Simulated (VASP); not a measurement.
# Sr (Im-3m) in VASP: further runs

Sr is run at these levels: PBEsol; tasks: single point.

All numbers are computed with VASP 6.6.1; they aren't measurements. Logs are shortened: lines on timing, memory, paths and dates and some standing lists are left out, and cuts for length are marked.

## Step 1: The cell of the first run

It takes space group Im-3m (No. 229, cubic). Conventional cell: a = 4.870 Å, b = 4.870 Å, c = 4.870 Å, α = 90.00°, β = 90.00°, γ = 90.00°. Sr (site symmetry m-3m) has 14 Sr at 4.22 to 4.87 Å within 5.5 Å.

This isn't the form of Sr at room conditions, which is fcc.

## Step 2: Single point, PBEsol

Input file INCAR:

```
  PREC = Accurate
  ENCUT = 500
  EDIFF = 1E-6
  ISMEAR = -1
  SIGMA = 0.1
  LREAL = F
  LASPH = T
  NELM = 120
  ALGO = Normal
  ISIF = 2
  LWAVE = F
  LCHARG = F
  GGA = PS
  NBANDS = 11
  GGA_COMPAT = F
```

Input file KPOINTS:

```
regular mesh
0
Gamma
  7 7 7
```

Input file POSCAR:

```
Sr
1.0
   -2.4350000000      2.4350000000      2.4350000000
    2.4350000000     -2.4350000000      2.4350000000
    2.4350000000      2.4350000000     -2.4350000000
Sr
1
Direct
    0.0000000000      0.0000000000      0.0000000000
```

Potentials or basis: VASP PAW PBE potentials, release 64 (Sr_sv).

Started as:

```bash
$ cat potpaw_PBE.64/Sr_sv/POTCAR > POTCAR
$ mpirun -np 1 vasp_std > vasp.out
```

OUTCAR:

```text
PREC = Accurate
   ENCUT = 500
   EDIFF = 1E-6
   ISMEAR = -1
   LREAL = F
   LASPH = T
   NELM = 120
   ISIF = 2
   GGA = PS

 ion  position               nearest neighbor table
   1  0.000  0.000  0.000-

  LATTYP: Found a body centered cubic cell.
 ALAT       =     4.8700000000

  Lattice vectors:

 A1 = (  -2.4350000000,   2.4350000000,   2.4350000000)
 A2 = (   2.4350000000,  -2.4350000000,   2.4350000000)
 A3 = (   2.4350000000,   2.4350000000,  -2.4350000000)

Analysis of symmetry for initial positions (statically):
=====================================================================
 Subroutine PRICEL returns:
 Original cell was already a primitive cell.

 Routine SETGRP: Setting up the symmetry group for a
 body centered cubic supercell.

 Subroutine GETGRP returns: Found 48 space group operations
 (whereof 48 operations were pure point group operations)
 out of a pool of 48 trial point group operations.

The static configuration has the point symmetry O_h .

Analysis of symmetry for dynamics (positions and initial velocities):
=====================================================================
 Subroutine PRICEL returns:
 Original cell was already a primitive cell.

 Routine SETGRP: Setting up the symmetry group for a
 body centered cubic supercell.

 Subroutine GETGRP returns: Found 48 space group operations
 (whereof 48 operations were pure point group operations)
 out of a pool of 48 trial point group operations.

The dynamic configuration has the point symmetry O_h .

 Subroutine INISYM returns: Found 48 space group operations
 (whereof 48 operations are pure point group operations),
 and found     1 'primitive' translations

----------------------------------------------------------------------------------------

                                     Primitive cell

  volume of cell :      57.7507

  direct lattice vectors                    reciprocal lattice vectors
    -2.435000000  2.435000000  2.435000000     0.000000000  0.205338809  0.205338809
     2.435000000 -2.435000000  2.435000000     0.205338809  0.000000000  0.205338809
     2.435000000  2.435000000 -2.435000000     0.205338809  0.205338809  0.000000000

  length of vectors
     4.217543716  4.217543716  4.217543716     0.290392929  0.290392929  0.290392929

  position of ions in fractional coordinates (direct lattice)
     0.000000000  0.000000000  0.000000000

  ion indices of the primitive-cell ions
   primitive index   ion index
                 1           1

----------------------------------------------------------------------------------------

 KPOINTS: regular mesh

Automatic generation of k-mesh.
 Grid dimensions read from file:
 generate k-points for:    7    7    7

 Generating k-lattice:

  Cartesian coordinates                     Fractional coordinates (reciprocal lattice)
     0.000000000  0.029334116  0.029334116     0.142857143  0.000000000  0.000000000
     0.029334116  0.000000000  0.029334116     0.000000000  0.142857143  0.000000000
     0.029334116  0.029334116  0.000000000     0.000000000  0.000000000  0.142857143

  Length of vectors
     0.041484704  0.041484704  0.041484704

  Shift w.r.t. Gamma in fractional coordinates (k-lattice)
     0.000000000  0.000000000  0.000000000

 Subroutine IBZKPT returns following result:
 ===========================================

 Found     20 irreducible k-points:

 Following reciprocal coordinates:
            Coordinates               Weight
  0.000000  0.000000  0.000000      1.000000
  0.142857  0.000000  0.000000     12.000000
  0.285714  0.000000  0.000000     12.000000
  0.428571  0.000000  0.000000     12.000000
  0.142857  0.142857  0.000000     24.000000
  0.285714  0.142857 -0.000000     48.000000
[... 12 lines left out ...]
 -0.428571 -0.428571  0.285714      8.000000
 -0.428571  0.428571  0.428571      6.000000
   k-points           NKPTS =     20   k-points in BZ     NKDIM =     20   number of bands    NBANDS=     11
   number of dos      NEDOS =    301   number of ions     NIONS =      1
   total plane-waves  NPLWV =  32768
   dimension x,y,z NGX =    32 NGY =   32 NGZ =   32
   dimension x,y,z NGXF=    64 NGYF=   64 NGZF=   64
   ions per type =               1
   NGX,Y,Z   is equivalent  to a cutoff of  12.61, 12.61, 12.61 a.u.
   NGXF,Y,Z  is equivalent  to a cutoff of  25.23, 25.23, 25.23 a.u.
 SYSTEM =  unknown system
   PREC   = accura    normal or accurate (medium, high low for compatibility)
   ISTART =      0    job   : 0-new  1-cont  2-samecut
   ICHARG =      2    charge: 1-file 2-atom 10-const
   ISPIN  =      1    spin polarized calculation?
   LNONCOLLINEAR =      F non collinear calculations
   LSORBIT =      F    spin-orbit coupling
   LASPH  =      T    aspherical Exc in radial PAW
   ENCUT  =  500.0 eV  36.75 Ry    6.06 a.u.   7.69  7.69  7.69*2*pi/ulx,y,z
   NELM   =    120;   NELMIN=  2; NELMDL= -5     # of ELM steps
   EDIFF  = 0.1E-05   stopping-criterion for ELM
   LREAL  =      F    real-space projection
   EDIFFG = 0.1E-04   stopping-criterion for IOM
   NSW    =      0    number of steps for IOM
   IBRION =     -1    ionic relax: 0-MD 1-quasi-New 2-CG
   NFREE  =      0    steps in history (QN), initial steepest desc. (CG)
   ISIF   =      2    stress and relaxation
   ISYM   =      2    0-nonsym 1-usesym 2-fastsym
   POTIM  = 0.5000    time-step for ionic-motion
   TEBEG  =    0.0;   TEEND  =   0.0 temperature during run
   PSTRESS=    0.0 pullay stress
   NELECT =      10.0000    total number of electrons
   NUPDOWN=      -1.0000    fix difference up-down
   EMIN   =  10.00;   EMAX   =-10.00  energy-range for DOS
   EFERMI =   0.00;   METHOD = LEGACY
   ISMEAR =    -1;   SIGMA  =   0.10  broadening in eV -4-tet -1-fermi 0-gaus
   EFERMI_NEDOS =   21; number of points for ismear=-14 and -15
   IALGO  =     38    algorithm
   IMIX   =      4    mixing-type and parameters
     AMIX     =   0.40;   BMIX     =  1.00
     AMIX_MAG =   1.60;   BMIX_MAG =  1.00
  volume/ion in A,a.u.               =      57.75       389.72
  Fermi-wavevector in a.u.,A,eV,Ry     =   0.912478  1.724334 11.328437  0.832617
  Thomas-Fermi vector in A             =   2.036879
   LORBIT       =      0    0 simple, 1 ext, 2 COOP (PROOUT), +10 PAW based schemes
   GGA     = PS    functional components
   LHFCALC =     F    Hartree Fock is set to
   AEXX    =    0.0000 exact exchange contribution
   IVDW    =     0    specifies the selected vdW correction
   LEPSILON=     F    determine dielectric tensor
   LRPA    =     F    only Hartree local field effects (RPA)
 non-spin polarized calculation
  energy-cutoff  :      500.00
  volume of cell :       57.75
 maximum number of plane-waves:      1481
   NGX = 15   NGY = 15   NGZ = 15

 number of electron      10.0000000 magnetization

 Free energy of the ion-electron system (eV)
  ---------------------------------------------------
  ext. energy  EPLUGINS =         0.00000000
  ---------------------------------------------------
  free energy    TOTEN  =        -1.83322172 eV

  energy without entropy =       -1.78803528  energy(sigma->0) =       -1.81062850

 E-fermi :   1.3242     XC(G=0):  -7.2811

 val. band max:        1.2212774592   @ k =  -0.4286   0.4286   0.4286
 cond. band min:       1.3778327663   @ k =  -0.4286   0.4286   0.4286
 fundamental gap:      0.1565553072
 Fermi energy:         1.3242231793

 k-point     1 :       0.0000    0.0000    0.0000
  band No.  band energies     occupation
      1     -35.3029      2.00000
      2     -17.2093      2.00000
      3     -17.2093      2.00000
      4     -17.2093      2.00000
      5      -2.2413      2.00000
      6       3.6355      0.00000
      7       3.6355      0.00000
      8       3.6355      0.00000
      9       4.9182      0.00000
     10       4.9182      0.00000
     11       9.2442      0.00000

 k-point     2 :       0.1429    0.0000    0.0000
  band No.  band energies     occupation
      1     -35.3006      2.00000
      2     -17.2417      2.00000
      3     -17.2200      2.00000
      4     -17.2092      2.00000
      5      -1.9133      2.00000
      6       3.3701      0.00000
      7       3.3775      0.00000
      8       3.9520      0.00000
      9       4.6446      0.00000
     10       4.9129      0.00000
     11       9.4675      0.00000

 k-point     3 :       0.2857    0.0000    0.0000
  band No.  band energies     occupation
      1     -35.2954      2.00000
      2     -17.3133      2.00000
      3     -17.2441      2.00000
      4     -17.2091      2.00000
      5      -1.0201      2.00000
      6       2.5229      0.00001
      7       2.8913      0.00000
      8       4.7237      0.00000
      9       4.8606      0.00000
     10       5.0208      0.00000
     11       8.3689      0.00000

 k-point     4 :       0.4286    0.0000    0.0000
  band No.  band energies     occupation
      1     -35.2913      2.00000
      2     -17.3694      2.00000
      3     -17.2633      2.00000
      4     -17.2091      2.00000
      5       0.0829      1.99999
      6       1.7024      0.04455
      7       2.5799      0.00001
      8       4.7501      0.00000
      9       5.2997      0.00000
     10       6.1487      0.00000
     11       7.0923      0.00000
[... 183 lines left out ...]
 k-point    18 :      -0.4286    0.4286    0.2857
  band No.  band energies     occupation
      1     -35.2854      2.00000
      2     -17.3429      2.00000
      3     -17.3028      2.00000
      4     -17.2850      2.00000
      5       0.9421      1.95714
      6       1.6263      0.09302
      7       3.3699      0.00000
      8       3.5641      0.00000
      9       4.7859      0.00000
     10       5.8950      0.00000
     11       7.1196      0.00000

 k-point    19 :      -0.4286   -0.4286    0.2857
  band No.  band energies     occupation
      1     -35.2837      2.00000
      2     -17.3329      2.00000
      3     -17.3329      2.00000
      4     -17.2904      2.00000
      5       1.3814      0.72145
      6       1.3814      0.72145
      7       2.9699      0.00000
      8       4.6008      0.00000
      9       4.6008      0.00000
     10       6.2232      0.00000
     11       6.7375      0.00000

 k-point    20 :      -0.4286    0.4286    0.4286
  band No.  band energies     occupation
      1     -35.2821      2.00000
      2     -17.3298      2.00000
      3     -17.3245      2.00000
      4     -17.3245      2.00000
      5       1.2213      1.47362
      6       1.3778      0.73819
      7       4.3333      0.00000
      8       4.3667      0.00000
      9       4.3667      0.00000
     10       5.9627      0.00000
     11       6.7321      0.00000

------------------------ aborting loop because EDIFF is reached ----------------------------------------

  FORCE on cell =-STRESS in cart. coord.  units (eV):
  Direction    XX          YY          ZZ          XY          YZ          ZX
  --------------------------------------------------------------------------------------
  -------------------------------------------------------------------------------------
  Total       -0.4152181     -0.4152181     -0.4152181     -0.0000000      0.0000000     -0.0000000
  in kB      -11.5194022    -11.5194022    -11.5194022     -0.0000000      0.0000000     -0.0000000
  external PRESSURE =     -11.5194022 kB  Pullay stress =       0.0000000 kB

 VOLUME and BASIS-vectors are now :
 -----------------------------------------------------------------------------
  energy-cutoff  :      500.00
  volume of cell :       57.75
      direct lattice vectors                 reciprocal lattice vectors
    -2.435000000  2.435000000  2.435000000     0.000000000  0.205338809  0.205338809
     2.435000000 -2.435000000  2.435000000     0.205338809  0.000000000  0.205338809
     2.435000000  2.435000000 -2.435000000     0.205338809  0.205338809  0.000000000

 POSITION                                       TOTAL-FORCE (eV/Angst)
 -----------------------------------------------------------------------------------
      0.00000      0.00000      0.00000         0.000000      0.000000      0.000000
 -----------------------------------------------------------------------------------
    total drift:                                0.000000      0.000000     -0.000000

  FREE ENERGIE OF THE ION-ELECTRON SYSTEM (eV)
  ---------------------------------------------------
  free  energy   TOTEN  =        -1.8332217232 eV

  energy  without entropy=       -1.7880352757  energy(sigma->0) =       -1.81062850
```

It took 7.6 s on 1 thread of Intel Xeon 8481C, shared host; peak memory 0.17 GiB.

What came out:

```yaml
Free_energy: -1.8332 eV
Pressure: -1.2 GPa
Band_gap_on_the_k_mesh: zero (bands 5 and 6 overlap by 0.22 eV)
```

Caveat: the PAW data sets were made with another functional, which shifts forces and pressure a little.

(Continued in part 2 of 2.)

The gap in the log of VASP goes by the Fermi energy; the results here count the filled bands.